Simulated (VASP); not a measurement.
A run of VASP 6.6.1 is set up as follows.

Contents of INCAR:

```
PREC = Accurate
ENCUT = 600
EDIFF = 1E-6
ISMEAR = 0
SIGMA = 0.2
LREAL = False
LASPH = True
NELM = 80
ALGO = Normal
ISIF = 3
LWAVE = False
LCHARG = False
GGA = PE
IBRION = 2
NSW = 36
EDIFFG = -0.08
```

Contents of KPOINTS:

```
Automatic mesh
0
Gamma
  7 7 7
```

POSCAR

```
LaH
1.0
   -1.9360698900      1.9360698900      2.5108178400
    1.9360698900     -1.9360698900      2.5108178400
    1.9360698900      1.9360698900     -2.5108178400
La H
1 1
Direct
    0.0000000000      0.0000000000      0.0000000000
    0.5000000000      0.5000000000      0.0000000000
```

Potentials or basis: VASP PAW PBE potentials, release 64 (La, H).

Command:

```console
$ cat potpaw_PBE.64/La/POTCAR potpaw_PBE.64/H/POTCAR > POTCAR
$ mpirun -np 1 vasp_std > vasp.out
```

Question: What does it give for the band gap on the k mesh?

Answer: Zero (bands 6 and 7 overlap by 1.30 eV).

Question: Predict the space group after relaxing (to 0.1 Å).

Answer: Fm-3m (No. 225).

Question: Predict the relaxed cell.

Answer: a = 3.725 Å, b = 3.725 Å, c = 3.725 Å, α = 119.93°, β = 119.93°, γ = 90.12°.

Step by step:
| step | energy change (eV) | largest force (eV/Å) | pressure (GPa) | volume (Å³) |
| --- | --- | --- | --- | --- |
| 1 | 0.0000 | 0.0000 | -1.01 | 37.65 |
| 2 | -0.0256 | 0.0000 | -0.40 | 36.99 |
| 3 | -0.0389 | 0.0000 | 0.70 | 36.10 |
| 4 | -0.0390 | 0.0000 | 0.81 | 36.04 |
| 5 | -0.0407 | 0.0000 | 0.00 | 36.58 |

Caveat: spin-orbit coupling is left out, which moves the levels of the heavy elements.

Time and hardware: a run of the PBE cell relaxation behind this (2 atoms in its input) needed 43 s of wall time on one MPI rank of Intel Xeon 6975P-C (Granite Rapids). The host was shared with other jobs, which can slow a run.
